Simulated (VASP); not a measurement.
# GaSb (R3m) in VASP: a series of runs

The runs below take GaSb through single point, with PBE.

Program: VASP 6.6.1. These are calculated values, not measurements. Logs are shortened: lines on timing, memory, paths and dates and some standing lists are left out, and cuts for length are marked.

## 1. The cell of the first run

It takes space group R3m (No. 160, trigonal). The conventional cell has a = 4.249 Å, b = 4.249 Å, c = 10.721 Å, α = 90.00°, β = 90.00°, γ = 120.00°. Ga (site symmetry 3m) has 4 Sb at 2.62 to 2.65 Å within 3.5 Å. Sb (site symmetry 3m) has 4 Ga at 2.62 to 2.65 Å within 3.5 Å.

## 2. Single point, PBE (epitaxial 111 strain -2.0%)

The input, INCAR:

```
PREC = Accurate
ENCUT = 520
EDIFF = 1E-6
ISMEAR = -1
SIGMA = 0.02
LREAL = F
LASPH = T
NELM = 60
ALGO = Normal
ISIF = 2
LWAVE = F
LCHARG = F
GGA = PE
NBANDS = 16
```

The input, KPOINTS:

```
Automatic mesh
0
Gamma
  8 8 8
```

The input, POSCAR:

```
GaSb
1.0
    0.0603005335      3.0648617554      3.0648617554
    3.0648617554      0.0603005335      3.0648617554
    3.0648617554      3.0648617554      0.0603005335
Ga Sb
1 1
Direct
    0.0013890048      0.0013890048      0.0013890048
    0.2486109952      0.2486109952      0.2486109952
```

Potentials or basis: VASP PAW PBE potentials, release 64 (Ga_d, Sb).

On the command line:

```bash
$ cat potpaw_PBE.64/Ga_d/POTCAR potpaw_PBE.64/Sb/POTCAR > POTCAR
$ mpirun -np 1 vasp_std > vasp.out
```

OUTCAR:

```text
PREC = Accurate
   ENCUT = 520
   EDIFF = 1E-6
   ISMEAR = -1
   LREAL = F
   LASPH = T
   NELM = 60
   ISIF = 2
   GGA = PE

 ion  position               nearest neighbor table
   1  0.001  0.001  0.001-   2 2.62   2 2.62   2 2.62   2 2.65
   2  0.249  0.249  0.249-   1 2.62   1 2.62   1 2.62   1 2.65

  LATTYP: Found a trigonal (rhomboedric) cell.
 ALAT       =     4.3347884970
 COS(alpha) =     0.5195742342

  Lattice vectors:

 A1 = (   0.0603005335,   3.0648617554,   3.0648617554)
 A2 = (   3.0648617554,   0.0603005335,   3.0648617554)
 A3 = (   3.0648617554,   3.0648617554,   0.0603005335)

Analysis of symmetry for initial positions (statically):
=====================================================================
 Subroutine PRICEL returns:
 Original cell was already a primitive cell.

 Routine SETGRP: Setting up the symmetry group for a
 trigonal (rhombohedral) supercell.

 Subroutine GETGRP returns: Found  6 space group operations
 (whereof  6 operations were pure point group operations)
 out of a pool of 12 trial point group operations.

The static configuration has the point symmetry C_3v.

Analysis of symmetry for dynamics (positions and initial velocities):
=====================================================================
 Subroutine PRICEL returns:
 Original cell was already a primitive cell.

 Routine SETGRP: Setting up the symmetry group for a
 trigonal (rhombohedral) supercell.

 Subroutine GETGRP returns: Found  6 space group operations
 (whereof  6 operations were pure point group operations)
 out of a pool of 12 trial point group operations.

The dynamic configuration has the point symmetry C_3v.

 Subroutine INISYM returns: Found  6 space group operations
 (whereof  6 operations are pure point group operations),
 and found     1 'primitive' translations

----------------------------------------------------------------------------------------

                                     Primitive cell

  volume of cell :      55.8797

  direct lattice vectors                    reciprocal lattice vectors
     0.060300534  3.064861755  3.064861755    -0.168034780  0.164792520  0.164792520
     3.064861755  0.060300534  3.064861755     0.164792520 -0.168034780  0.164792520
     3.064861755  3.064861755  0.060300534     0.164792520  0.164792520 -0.168034780

  length of vectors
     4.334788497  4.334788497  4.334788497     0.287313134  0.287313134  0.287313134

  position of ions in fractional coordinates (direct lattice)
     0.001389005  0.001389005  0.001389005
     0.248610995  0.248610995  0.248610995

  ion indices of the primitive-cell ions
   primitive index   ion index
                 1           1
                 2           2

----------------------------------------------------------------------------------------

 KPOINTS: Automatic mesh

Automatic generation of k-mesh.
 Grid dimensions read from file:
 generate k-points for:    8    8    8

 Generating k-lattice:

  Cartesian coordinates                     Fractional coordinates (reciprocal lattice)
    -0.021004347  0.020599065  0.020599065     0.125000000  0.000000000 -0.000000000
     0.020599065 -0.021004347  0.020599065     0.000000000  0.125000000 -0.000000000
     0.020599065  0.020599065 -0.021004347    -0.000000000 -0.000000000  0.125000000

  Length of vectors
     0.035914142  0.035914142  0.035914142

  Shift w.r.t. Gamma in fractional coordinates (k-lattice)
     0.000000000  0.000000000  0.000000000

 Subroutine IBZKPT returns following result:
 ===========================================

 Found     65 irreducible k-points:

 Following reciprocal coordinates:
            Coordinates               Weight
  0.000000  0.000000  0.000000      1.000000
  0.125000  0.000000  0.000000      6.000000
  0.250000  0.000000  0.000000      6.000000
  0.375000  0.000000 -0.000000      6.000000
  0.500000  0.000000  0.000000      3.000000
  0.125000  0.125000 -0.000000      6.000000
[... 16 lines left out ...]
  0.250000  0.125000  0.125000      6.000000
  0.375000  0.125000  0.125000      6.000000
 [... further k-points ...]
   k-points           NKPTS =     65   k-points in BZ     NKDIM =     65   number of bands    NBANDS=     16
   number of dos      NEDOS =    301   number of ions     NIONS =      2
   total plane-waves  NPLWV =  32768
   dimension x,y,z NGX =    32 NGY =   32 NGZ =   32
   dimension x,y,z NGXF=    64 NGYF=   64 NGZF=   64
   ions per type =               1   1
   NGX,Y,Z   is equivalent  to a cutoff of  12.27, 12.27, 12.27 a.u.
   NGXF,Y,Z  is equivalent  to a cutoff of  24.55, 24.55, 24.55 a.u.
 SYSTEM =  unknown system
   PREC   = accura    normal or accurate (medium, high low for compatibility)
   ISTART =      0    job   : 0-new  1-cont  2-samecut
   ICHARG =      2    charge: 1-file 2-atom 10-const
   ISPIN  =      1    spin polarized calculation?
   LNONCOLLINEAR =      F non collinear calculations
   LSORBIT =      F    spin-orbit coupling
   LASPH  =      T    aspherical Exc in radial PAW
   ENCUT  =  520.0 eV  38.22 Ry    6.18 a.u.   8.06  8.06  8.06*2*pi/ulx,y,z
   NELM   =     60;   NELMIN=  2; NELMDL= -5     # of ELM steps
   EDIFF  = 0.1E-05   stopping-criterion for ELM
   LREAL  =      F    real-space projection
   EDIFFG = 0.1E-04   stopping-criterion for IOM
   NSW    =      0    number of steps for IOM
   IBRION =     -1    ionic relax: 0-MD 1-quasi-New 2-CG
   NFREE  =      0    steps in history (QN), initial steepest desc. (CG)
   ISIF   =      2    stress and relaxation
   ISYM   =      2    0-nonsym 1-usesym 2-fastsym
   POTIM  = 0.5000    time-step for ionic-motion
   TEBEG  =    0.0;   TEEND  =   0.0 temperature during run
   PSTRESS=    0.0 pullay stress
   NELECT =      18.0000    total number of electrons
   NUPDOWN=      -1.0000    fix difference up-down
   EMIN   =  10.00;   EMAX   =-10.00  energy-range for DOS
   EFERMI =   0.00;   METHOD = LEGACY
   ISMEAR =    -1;   SIGMA  =   0.02  broadening in eV -4-tet -1-fermi 0-gaus
   EFERMI_NEDOS =   21; number of points for ismear=-14 and -15
   IALGO  =     38    algorithm
   IMIX   =      4    mixing-type and parameters
     AMIX     =   0.40;   BMIX     =  1.00
     AMIX_MAG =   1.60;   BMIX_MAG =  1.00
  volume/ion in A,a.u.               =      27.94       188.55
  Fermi-wavevector in a.u.,A,eV,Ry     =   1.122227  2.120702 17.135099  1.259394
  Thomas-Fermi vector in A             =   2.258886
   LORBIT       =      0    0 simple, 1 ext, 2 COOP (PROOUT), +10 PAW based schemes
   GGA     = PE    functional components
   LHFCALC =     F    Hartree Fock is set to
   AEXX    =    0.0000 exact exchange contribution
   IVDW    =     0    specifies the selected vdW correction
   LEPSILON=     F    determine dielectric tensor
   LRPA    =     F    only Hartree local field effects (RPA)
 non-spin polarized calculation
  energy-cutoff  :      520.00
  volume of cell :       55.88
 maximum number of plane-waves:      1522
   NGX = 17   NGY = 17   NGZ = 17

 number of electron      17.9999997 magnetization

 Free energy of the ion-electron system (eV)
  ---------------------------------------------------
  ext. energy  EPLUGINS =         0.00000000
  ---------------------------------------------------
  free energy    TOTEN  =        -7.31114582 eV

  energy without entropy =       -7.31109647  energy(sigma->0) =       -7.31112114

 E-fermi :   5.2701     XC(G=0):  -9.1955

 val. band max:        5.2072941610   @ k =   0.0000   0.0000   0.0000
 cond. band min:       5.3182091441   @ k =   0.0000   0.0000   0.0000
 fundamental gap:      0.1109149830
 Fermi energy:         5.2701144444

 k-point     1 :       0.0000    0.0000    0.0000
  band No.  band energies     occupation
      1      -9.9643      2.00000
      2      -9.9638      2.00000
      3      -9.9638      2.00000
      4      -9.9105      2.00000
      5      -9.9105      2.00000
      6      -6.5246      2.00000
[... 8 lines left out ...]
     15      13.7646      0.00000
     16      13.7646      0.00000

 k-point     2 :       0.1250    0.0000    0.0000
  band No.  band energies     occupation
      1      -9.9688      2.00000
      2      -9.9621      2.00000
      3      -9.9618      2.00000
      4      -9.9109      2.00000
      5      -9.9106      2.00000
      6      -6.3567      2.00000
[... 8 lines left out ...]
     15      12.8564      0.00000
     16      12.9858      0.00000

 k-point     3 :       0.2500    0.0000    0.0000
  band No.  band energies     occupation
      1      -9.9803      2.00000
      2      -9.9576      2.00000
      3      -9.9574      2.00000
      4      -9.9114      2.00000
      5      -9.9104      2.00000
      6      -5.8774      2.00000
[... 8 lines left out ...]
     15      12.5830      0.00000
     16      12.8537      0.00000

 k-point     4 :       0.3750    0.0000   -0.0000
  band No.  band energies     occupation
      1      -9.9916      2.00000
      2      -9.9540      2.00000
      3      -9.9533      2.00000
      4      -9.9113      2.00000
      5      -9.9094      2.00000
      6      -5.2061      2.00000
[... 8 lines left out ...]
     15      13.6132      0.00000
     16      13.9346      0.00000
[... 324 lines left out ...]
 k-point    22 :       0.1250    0.1250    0.1250
  band No.  band energies     occupation
      1      -9.9681      2.00000
      2      -9.9619      2.00000
      3      -9.9619      2.00000
      4      -9.9108      2.00000
      5      -9.9108      2.00000
      6      -6.3683      2.00000
[... 8 lines left out ...]
     15      13.0119      0.00000
     16      13.0119      0.00000

 k-point    23 :       0.2500    0.1250    0.1250
  band No.  band energies     occupation
      1      -9.9752      2.00000
      2      -9.9598      2.00000
      3      -9.9577      2.00000
      4      -9.9117      2.00000
      5      -9.9106      2.00000
      6      -6.1023      2.00000
[... 8 lines left out ...]
     15      12.6555      0.00000
     16      12.9675      0.00000

 k-point    24 :       0.3750    0.1250    0.1250
  band No.  band energies     occupation
      1      -9.9863      2.00000
      2      -9.9553      2.00000
      3      -9.9533      2.00000
      4      -9.9116      2.00000
      5      -9.9110      2.00000
      6      -5.5490      2.00000
[... 8 lines left out ...]
     15      12.9522      0.00000
     16      14.3103      0.00000

 [... further k-points ...]

------------------------ aborting loop because EDIFF is reached ----------------------------------------

  FORCE on cell =-STRESS in cart. coord.  units (eV):
  Direction    XX          YY          ZZ          XY          YZ          ZX
  --------------------------------------------------------------------------------------
  -------------------------------------------------------------------------------------
  Total        1.3281792      1.3281792      1.3281792     -0.2976323     -0.2976323     -0.2976323
  in kB       38.0813916     38.0813916     38.0813916     -8.5336773     -8.5336773     -8.5336773
  external PRESSURE =      38.0813916 kB  Pullay stress =       0.0000000 kB

 VOLUME and BASIS-vectors are now :
 -----------------------------------------------------------------------------
  energy-cutoff  :      520.00
  volume of cell :       55.88
      direct lattice vectors                 reciprocal lattice vectors
     0.060300534  3.064861755  3.064861755    -0.168034780  0.164792520  0.164792520
     3.064861755  0.060300534  3.064861755     0.164792520 -0.168034780  0.164792520
     3.064861755  3.064861755  0.060300534     0.164792520  0.164792520 -0.168034780

 POSITION                                       TOTAL-FORCE (eV/Angst)
 -----------------------------------------------------------------------------------
      0.00860      0.00860      0.00860         0.011962      0.011962      0.011962
      1.53891      1.53891      1.53891        -0.011962     -0.011962     -0.011962
 -----------------------------------------------------------------------------------
    total drift:                                0.000112      0.000112      0.000113

  FREE ENERGIE OF THE ION-ELECTRON SYSTEM (eV)
  ---------------------------------------------------
  free  energy   TOTEN  =        -7.3111458159 eV

  energy  without entropy=       -7.3110964735  energy(sigma->0) =       -7.31112114
```

Wall time 72 s (1 thread of Intel Xeon 8259CL, shared host); peak memory 0.21 GiB.

What came out:

| Quantity | Value |
| --- | --- |
| Free energy | -7.3111 eV |
| Pressure | 3.8 GPa |
| Largest force | 0.021 eV/Å |
| Band gap on the k mesh | 0.11 eV |

Forces on the atoms (eV/Å):
```
Ga   0.012  0.012  0.012
Sb  -0.012 -0.012 -0.012
```

Stress tensor (GPa, compression positive):
```
 3.81 -0.85 -0.85
-0.85  3.81 -0.85
-0.85 -0.85  3.81
```

Caveat: the cell differs from its parent crystal (epitaxial 111 strain -2.0%); the cell stands under pressure; semilocal functionals underestimate gaps, and a narrow one can read as zero; spin-orbit coupling is left out, which moves the levels of the heavy elements.

## 3. Single point, PBE (epitaxial 111 strain -1.0%)

The input, INCAR:

```
SYSTEM = GaSb
ALGO = Normal ; EDIFF = 1E-7
ENCUT = 520 ; GGA = PE
ISIF = 2 ; ISMEAR = -1
LASPH = .True. ; LCHARG = .True.
LELF = .True. ; LREAL = .False.
LVHAR = .True. ; LWAVE = .False.
NBANDS = 16 ; NELM = 100
PREC = Accurate ; SIGMA = 0.02
```

The input, KPOINTS:

```
k-points
0
Gamma
  8 8 8
  0 0 0
```

The input, POSCAR:

```
GaSb
1.0
    0.0300421967      3.0652622066      3.0652622066
    3.0652622066      0.0300421967      3.0652622066
    3.0652622066      3.0652622066      0.0300421967
Ga Sb
1 1
Direct
    0.0006714577      0.0006714577      0.0006714577
    0.2493285423      0.2493285423      0.2493285423
```

Potentials or basis: VASP PAW PBE potentials, release 64 (Ga_d, Sb).

On the command line:

```bash
$ cat potpaw_PBE.64/Ga_d/POTCAR potpaw_PBE.64/Sb/POTCAR > POTCAR
$ mpirun -np 1 vasp_std > vasp.out
```

It took 79 s on 1 thread of Intel Xeon 8259CL, shared host; peak memory 0.22 GiB.

Results (log left out):

| Quantity | Value |
| --- | --- |
| Free energy | -7.3357 eV |
| Pressure | 2.9 GPa |
| Largest force | 0.012 eV/Å |
| Band gap on the k mesh | 0.06 eV |

Forces on the atoms (eV/Å):
```
Ga   0.007  0.007  0.007
Sb  -0.007 -0.007 -0.007
```

Stress tensor (GPa, compression positive):
```
 2.89 -0.41 -0.41
-0.41  2.89 -0.41
-0.41 -0.41  2.89
```

Levels at points of the mesh, in eV from the valence-band top:
| k point | band 7 | band 8 | band 9 | band 10 | band 11 | band 12 |
| --- | --- | --- | --- | --- | --- | --- |
| (0.00, 0.00, 0.00) | -0.13 | 0.00 | 0.00 | 0.06 | 2.66 | 2.78 |
| (0.50, 0.00, 0.00) | -6.44 | -1.26 | -1.20 | 0.34 | 3.67 | 3.71 |
| (0.50, 0.50, 0.00) | -6.89 | -2.69 | -2.59 | 0.84 | 1.21 | 8.67 |
| (0.50, 0.50, 0.50) | -6.47 | -1.14 | -1.14 | 0.52 | 3.77 | 3.77 |

Caveat: the cell differs from its parent crystal (epitaxial 111 strain -1.0%); semilocal functionals underestimate gaps, and a narrow one can read as zero; spin-orbit coupling is left out, which moves the levels of the heavy elements. A k mesh can miss the band edges.

## 4. Single point, PBE (epitaxial 111 strain +1.0%)

The input, INCAR:

```
ALGO     = Normal         # electronic algorithm
EDIFF    = 1E-6           # SCF threshold, eV
ENCUT    = 520            # plane-wave cutoff, eV
GGA      = PE             # functional
ISIF     = 2              # what is computed and relaxed
ISMEAR   = -1             # smearing method
LASPH    = True           # aspherical terms in the spheres
LCHARG   = False          # write CHGCAR
LREAL    = False          # projectors in reciprocal space
LWAVE    = False          # write WAVECAR
NBANDS   = 16             # bands
NELM     = 60             # most SCF steps
PREC     = Accurate       # precision mode
SIGMA    = 0.02           # smearing width, eV
```

The input, KPOINTS:

```
k-points
0
Gamma
  8 8 8
```

The input, POSCAR:

```
GaSb
1.0
   -0.0306587880      3.0658787979      3.0658787979
    3.0658787979     -0.0306587880      3.0658787979
    3.0658787979      3.0658787979     -0.0306587880
Ga Sb
1 1
Direct
   -0.0006560589     -0.0006560589     -0.0006560589
    0.2506560589      0.2506560589      0.2506560589
```

On the command line:

```bash
$ cat potpaw_PBE.64/Ga_d/POTCAR potpaw_PBE.64/Sb/POTCAR > POTCAR
$ mpirun -np 1 vasp_std > vasp.out
```

Wall time 63 s (1 thread of Intel Xeon 8259CL, shared host); peak memory 0.22 GiB.

It converged, with:

```yaml
Free_energy: -7.3584 eV
Pressure: 1.3 GPa
Largest_force: 0.024 eV/Å
Band_gap_on_the_k_mesh: 0.11 eV
```

Forces in eV/Å, atoms in the order of the input:
```
Ga  -0.014 -0.014 -0.014
Sb   0.014  0.014  0.014
```

Stress tensor (GPa, compression positive):
```
1.27 0.38 0.38
0.38 1.27 0.38
0.38 0.38 1.27
```

Levels at points of the mesh, in eV from the valence-band top:
| k point | band 6 | band 7 | band 8 | band 9 | band 10 | band 11 | band 12 | band 13 |
| --- | --- | --- | --- | --- | --- | --- | --- | --- |
| (0.00, 0.00, 0.00) | -11.29 | -0.10 | 0.00 | 0.00 | 0.11 | 2.77 | 2.77 | 2.91 |
| (0.50, 0.00, 0.00) | -9.74 | -6.23 | -1.09 | -1.04 | 0.43 | 3.77 | 3.83 | 6.54 |
| (0.50, 0.50, 0.00) | -8.93 | -6.68 | -2.51 | -2.42 | 0.95 | 1.34 | 8.53 | 8.59 |
| (0.50, 0.50, 0.50) | -9.67 | -6.21 | -1.15 | -1.15 | 0.27 | 3.73 | 3.73 | 6.44 |

Caveat: the cell differs from its parent crystal (epitaxial 111 strain +1.0%); semilocal functionals underestimate gaps, and a narrow one can read as zero; spin-orbit coupling is left out, which moves the levels of the heavy elements.

## 5. Overview

| cell | gap on the mesh (eV) | pressure (GPa) | largest force (eV/Å) |
| --- | --- | --- | --- |
| a = 4.335 Å, angles 58.7°, 2 atoms, epitaxial 111 strain -2.0% | 0.11 | 3.8 | 0.02 |
| a = 4.335 Å, angles 59.4°, 2 atoms, epitaxial 111 strain -1.0% | 0.06 | 2.9 | 0.01 |
| a = 4.336 Å, angles 60.7°, 2 atoms, epitaxial 111 strain +1.0% | 0.11 | 1.3 | 0.02 |

Alike in all rows: task single point; level PBE; potentials or basis VASP PAW PBE potentials, release 64 (Ga_d, Sb); no spin polarisation; k mesh 8 × 8 × 8; cutoff (eV) 520; smearing fermi-dirac 0.02 eV.

Caveats: semilocal functionals underestimate gaps, and a narrow one can read as zero; spin-orbit coupling is left out, which moves the levels of the heavy elements; the cell stands under pressure (at least some runs).

Absolute energies hang on the potentials; compare differences alone.
